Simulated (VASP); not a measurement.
# Zn in VASP: notebook, part 2 of 2

VASP 6.6.1.

## 3. Single point, PBE (plane stretched by 1.1)

INCAR reads:

```
ALGO = Normal ; DIPOL = 0.5 0.5 0.500
EDIFF = 1E-6 ; ENCUT = 400
GGA = PE ; GGA_COMPAT = False
IDIPOL = 3 ; ISIF = 2
ISMEAR = -1 ; LASPH = True
LCHARG = True ; LDIPOL = True
LELF = True ; LREAL = False
LVACPOTAV = True ; LVHAR = True
LWAVE = False ; NBANDS = 12
NELM = 120 ; NELMDL = -8
PREC = Accurate ; SIGMA = 0.03
```

KPOINTS reads:

```
k-points
0
Gamma
  12 12 1
```

POSCAR reads:

```
Zn
1.0
    2.8103159383      0.0000000000      0.0000000000
   -1.4051579692      2.4338049952      0.0000000000
    0.0000000000      0.0000000000     16.0000000000
Zn
1
Direct
    0.0000000000      0.0000000000      0.5000000000
```

Potentials or basis: VASP PAW PBE potentials, release 64 (Zn).

On the command line:

```console
> cat potpaw_PBE.64/Zn/POTCAR > POTCAR
> mpirun -np 1 vasp_std > vasp.out
```

OUTCAR:

```text
EDIFF = 1E-6
   ENCUT = 400
   GGA = PE
   ISIF = 2
   ISMEAR = -1
   LASPH = True
   LREAL = False
   NELM = 120
   NELMDL = -8
   PREC = Accurate

 ion  position               nearest neighbor table
   1  0.000  0.000  0.500-

  LATTYP: Found a hexagonal cell.
 ALAT       =     2.8103159383
 C/A-ratio  =     5.6933100588

  Lattice vectors:

 A1 = (   2.8103159383,   0.0000000000,   0.0000000000)
 A2 = (  -1.4051579692,   2.4338049952,   0.0000000000)
 A3 = (   0.0000000000,   0.0000000000,  16.0000000000)

Analysis of symmetry for initial positions (statically):
=====================================================================
 Subroutine PRICEL returns:
 Original cell was already a primitive cell.

 Routine SETGRP: Setting up the symmetry group for a
 hexagonal supercell.

 Subroutine GETGRP returns: Found 24 space group operations
 (whereof 24 operations were pure point group operations)
 out of a pool of 24 trial point group operations.

The static configuration has the point symmetry D_6h.

Analysis of symmetry for dynamics (positions and initial velocities):
=====================================================================
[... 167 lines left out ...]
      6      -9.2597      2.00000
      7      -3.4263      2.00000
      8       0.2548      0.00000
      9       1.1239      0.00000
     10       1.4525      0.00000
     11       3.6534      0.00000
     12       3.9943      0.00000
[... 256 lines left out ...]
 k-point    19 :       0.3333    0.3333    0.0000
  band No.  band energies     occupation
      1     -10.0970      2.00000
      2     -10.0970      2.00000
      3     -10.0296      2.00000
      4     -10.0296      2.00000
      5      -9.8892      2.00000
      6      -0.9522      0.00000
      7      -0.7054      0.00000
      8      -0.7054      0.00000
      9       3.8671      0.00000
     10       6.3698      0.00000
     11       6.3698      0.00000
     12       8.6214      0.00000

------------------------ aborting loop because EDIFF is reached ----------------------------------------

  FORCE on cell =-STRESS in cart. coord.  units (eV):
  Direction    XX          YY          ZZ          XY          YZ          ZX
  --------------------------------------------------------------------------------------
  -------------------------------------------------------------------------------------
  Total       -1.5668758     -1.5668758     -0.0598836      0.0000000      0.0000000     -0.0000000
  in kB      -22.9395161    -22.9395161     -0.8767134      0.0000000      0.0000000     -0.0000000
  external PRESSURE =     -15.5852485 kB  Pullay stress =       0.0000000 kB

 VOLUME and BASIS-vectors are now :
 -----------------------------------------------------------------------------
  energy-cutoff  :      400.00
  volume of cell :      109.44
      direct lattice vectors                 reciprocal lattice vectors
     2.810315938  0.000000000  0.000000000     0.355831879  0.205439631  0.000000000
    -1.405157969  2.433804995  0.000000000     0.000000000  0.410879262  0.000000000
     0.000000000  0.000000000 16.000000000     0.000000000  0.000000000  0.062500000

 POSITION                                       TOTAL-FORCE (eV/Angst)
 -----------------------------------------------------------------------------------
      0.00000      0.00000      8.00000         0.000000      0.000000      0.000000
 -----------------------------------------------------------------------------------
    total drift:                                0.000000     -0.000000      0.000000

  FREE ENERGIE OF THE ION-ELECTRON SYSTEM (eV)
  ---------------------------------------------------
  free  energy   TOTEN  =        -0.5940335749 eV

  energy  without entropy=       -0.5891642857  energy(sigma->0) =       -0.59159893

 vacuum level on the upper side and lower side of the slab         1.032         1.032
```

OSZICAR:

```text
N       E                     dE             d eps       ncg     rms          rms(c)
DAV:   1     0.398080743370E+02    0.39808E+02   -0.44688E+03   456   0.676E+02
DAV:   2     0.781493762742E+00   -0.39027E+02   -0.37822E+02   536   0.166E+02
DAV:   3    -0.626480668255E+00   -0.14080E+01   -0.14062E+01   516   0.359E+01
DAV:   4    -0.636873255040E+00   -0.10393E-01   -0.10392E-01   488   0.329E+00
DAV:   5    -0.636983208585E+00   -0.10995E-03   -0.10995E-03   532   0.276E-01
DAV:   6    -0.636985062750E+00   -0.18542E-05   -0.18543E-05   496   0.352E-02
DAV:   7    -0.636985104250E+00   -0.41500E-07   -0.41427E-07   412   0.444E-03
DAV:   8    -0.636985106566E+00   -0.23160E-08   -0.21816E-08   300   0.118E-03    0.155E+00
DAV:   9    -0.597692374689E+00    0.39293E-01   -0.24087E-01   484   0.796E+00    0.119E+00
DAV:  10    -0.594616233388E+00    0.30761E-02   -0.61906E-03   492   0.105E+00    0.670E-01
DAV:  11    -0.593855083891E+00    0.76115E-03   -0.33243E-03   476   0.669E-01    0.637E-02
DAV:  12    -0.594018884508E+00   -0.16380E-03   -0.68782E-04   464   0.227E-01    0.172E-02
DAV:  13    -0.594024449791E+00   -0.55653E-05   -0.26976E-05   528   0.732E-02    0.865E-03
DAV:  14    -0.594029590323E+00   -0.51405E-05   -0.24845E-06   464   0.992E-03    0.194E-03
DAV:  15    -0.594031357331E+00   -0.17670E-05   -0.76225E-07   468   0.976E-03    0.617E-04
DAV:  16    -0.594033391907E+00   -0.20346E-05   -0.35573E-07   464   0.245E-03    0.293E-04
DAV:  17    -0.594033574853E+00   -0.18295E-06   -0.42637E-08   456   0.713E-04
   1 F= -.59403357E+00 E0= -.59159893E+00  d E =-.486929E-02
```

stdout:

```text
POSCAR found type information on POSCAR Zn
 POSCAR found :  1 types and       1 ions
 scaLAPACK will be used
 LDA part: xc-table for (Slater+PW92), standard interpolation
 POSCAR, INCAR and KPOINTS ok, starting setup
 FFT: planning ... GRIDC
 FFT: planning ... GRID_SOFT
 FFT: planning ... GRID
 WAVECAR not read
 entering main loop
 -----------------------------------------------------------------------------
|                                                                             |
|           W    W    AA    RRRRR   N    N  II  N    N   GGGG   !!!           |
|           W    W   A  A   R    R  NN   N  II  NN   N  G    G  !!!           |
|           W    W  A    A  R    R  N N  N  II  N N  N  G       !!!           |
|           W WW W  AAAAAA  RRRRR   N  N N  II  N  N N  G  GGG   !            |
|           WW  WW  A    A  R   R   N   NN  II  N   NN  G    G                |
|           W    W  A    A  R    R  N    N  II  N    N   GGGG   !!!           |
|                                                                             |
|     Did not find any points to average over, which means that no vacuum     |
|     field-free region was found. Please increase the size of  your cell     |
|     in the dimension of the dipole correction to obtain accurate            |
|     workfunction values.                                                    |
|                                                                             |
 -----------------------------------------------------------------------------
```

Wall time 11 s (1 thread of Intel Xeon 6975P-C (Granite Rapids), shared host); peak memory 0.17 GiB.

What came out:

| Quantity | Value |
| --- | --- |
| Free energy | -0.5940 eV |
| Band gap on the k mesh | zero (band 6 reaches -0.95 eV, above the bottom of band 7 at -3.43 eV) |

Levels at points of the mesh, in eV from the Fermi level:
| k point | band 4 | band 5 | band 6 | band 7 | band 8 | band 9 |
| --- | --- | --- | --- | --- | --- | --- |
| (0.00, 0.00, 0.00) | -6.99 | -6.99 | -6.46 | -0.63 | 3.05 | 3.92 |
| (0.50, 0.00, 0.00) | -7.06 | -6.73 | -0.62 | 0.14 | 5.07 | 7.21 |

Caveat: the cell differs from its parent crystal (plane stretched by 1.1).

## 4. Single point, PBE

This run uses another cell than the first one, of 90.44 Å³/atom, 0.826 times its volume.

INCAR reads:

```
SYSTEM = Zn
ALGO = Normal ; DIPOL = 0.5 0.5 0.500
EDIFF = 1E-6 ; ENCUT = 400
GGA = PE ; GGA_COMPAT = .FALSE.
IDIPOL = 3 ; ISIF = 2
ISMEAR = -1 ; LASPH = .TRUE.
LCHARG = .TRUE. ; LDIPOL = .TRUE.
LELF = .TRUE. ; LREAL = .FALSE.
LVACPOTAV = .TRUE. ; LVHAR = .TRUE.
LWAVE = .FALSE. ; NBANDS = 12
NELM = 120 ; NELMDL = -8
PREC = Accurate ; SIGMA = 0.03
```

KPOINTS reads:

```
k-points
0
G
  15 15 1
  0 0 0
```

POSCAR reads:

```
Zn
1.0
    2.5548326712      0.0000000000      0.0000000000
   -1.2774163356      2.2125499957      0.0000000000
    0.0000000000      0.0000000000     16.0000000000
Zn
1
Direct
    0.0000000000      0.0000000000      0.5000000000
```

On the command line:

```console
> cat potpaw_PBE.64/Zn/POTCAR > POTCAR
> mpirun -np 1 vasp_std > vasp.out
```

It took 16 s on 1 thread of Intel Xeon 6975P-C (Granite Rapids), shared host; peak memory 0.17 GiB.

Results (log left out):

```yaml
Free_energy: -0.8200 eV
Band_gap_on_the_k_mesh: zero (band 6 reaches 0.13 eV, above the bottom of band 7 at -3.86 eV)
```

Levels at points of the mesh, in eV from the Fermi level:
```tsv
k point	band 3	band 4	band 5	band 6	band 7	band 8	band 9	band 10
(0.00, 0.00, 0.00)	-7.35	-6.81	-6.81	-6.74	-1.08	3.16	4.03	4.42
```

## 5. Single point, PBE

This run uses another cell than the first one, of 90.44 Å³/atom, 0.826 times its volume.

INCAR reads:

```
  PREC = Accurate
  ENCUT = 400
  EDIFF = 1E-6
  ISMEAR = -1
  SIGMA = 0.03
  LREAL = False
  LASPH = True
  NELM = 120
  ALGO = Normal
  ISIF = 2
  LWAVE = False
  LCHARG = False
  LDIPOL = True
  IDIPOL = 3
  DIPOL = 0.5 0.5 0.500
  GGA = PE
  NBANDS = 12
  GGA_COMPAT = False
  NELMDL = -8
```

KPOINTS reads:

```
Automatic mesh
0
Gamma
  15 15 1
```

POSCAR is that of step 4.

On the command line:

```console
> cat potpaw_PBE.64/Zn/POTCAR > POTCAR
> mpirun -np 1 vasp_std > vasp.out
```

Run time: 18 s. Hardware: 1 thread of Intel Xeon 6975P-C (Granite Rapids), shared host; peak memory 0.17 GiB.

Results (log left out):

| Property | Result |
| --- | --- |
| Free energy | -0.8200 eV |
| Band gap on the k mesh | zero (band 6 reaches 0.13 eV, above the bottom of band 7 at -3.86 eV) |

Levels at points of the mesh, in eV from the Fermi level:
```
           k point  band 4  band 5  band 6  band 7  band 8  band 9
(0.00, 0.00, 0.00)   -6.81   -6.81   -6.74   -1.08    3.16    4.03
```

## 6. Single point, PBE

This run uses another cell than the first one, of 90.44 Å³/atom, 0.826 times its volume.

INCAR reads:

```
  ALGO = Normal
  DIPOL = 0.5 0.5 0.500
  EDIFF = 1E-6
  EFIELD = -0.2
  ENCUT = 400
  GGA = PE
  GGA_COMPAT = F
  IDIPOL = 3
  ISIF = 2
  ISMEAR = -1
  LASPH = T
  LCHARG = F
  LDIPOL = T
  LREAL = F
  LWAVE = F
  NBANDS = 12
  NELM = 120
  NELMDL = -8
  PREC = Accurate
  SIGMA = 0.03
```

KPOINTS reads:

```
k-points
0
Gamma
  15 15 1
```

POSCAR is that of step 5.

Potentials or basis: VASP PAW PBE potentials, release 64 (Zn).

On the command line:

```console
> cat potpaw_PBE.64/Zn/POTCAR > POTCAR
> mpirun -np 1 vasp_std > vasp.out
```

Run time: 17 s. Hardware: 1 thread of Intel Xeon 6975P-C (Granite Rapids), shared host; peak memory 0.17 GiB.

Results (log left out):

```yaml
Free_energy: -0.8221 eV
Band_gap_on_the_k_mesh: zero (band 6 reaches 0.13 eV, above the bottom of band 7 at -3.87 eV)
```

Levels at points of the mesh, in eV from the Fermi level:
```csv
k point,band 3,band 4,band 5,band 6,band 7,band 8,band 9,band 10
"(0.00, 0.00, 0.00)",-7.35,-6.81,-6.81,-6.74,-1.08,2.93,3.99,4.48
```

## 7. The runs side by side

```tsv
cell	k mesh	electric field (eV/Å)	gap on the mesh (eV)
a = 2.810, b = 2.810, c = 16.000 Å, angles 90.0, 90.0, 120.0°, 1 atom	12 × 12 × 1	-	none
a = 2.555, b = 2.555, c = 16.000 Å, angles 90.0, 90.0, 120.0°, 1 atom	15 × 15 × 1	-	none
a = 2.555, b = 2.555, c = 16.000 Å, angles 90.0, 90.0, 120.0°, 1 atom	15 × 15 × 1	0.2	none
```

Alike in all rows: task single point; level PBE; potentials or basis VASP PAW PBE potentials, release 64 (Zn); no spin polarisation; cutoff (eV) 400; smearing fermi-dirac 0.03 eV.

Absolute energies hang on the potentials; compare differences alone.
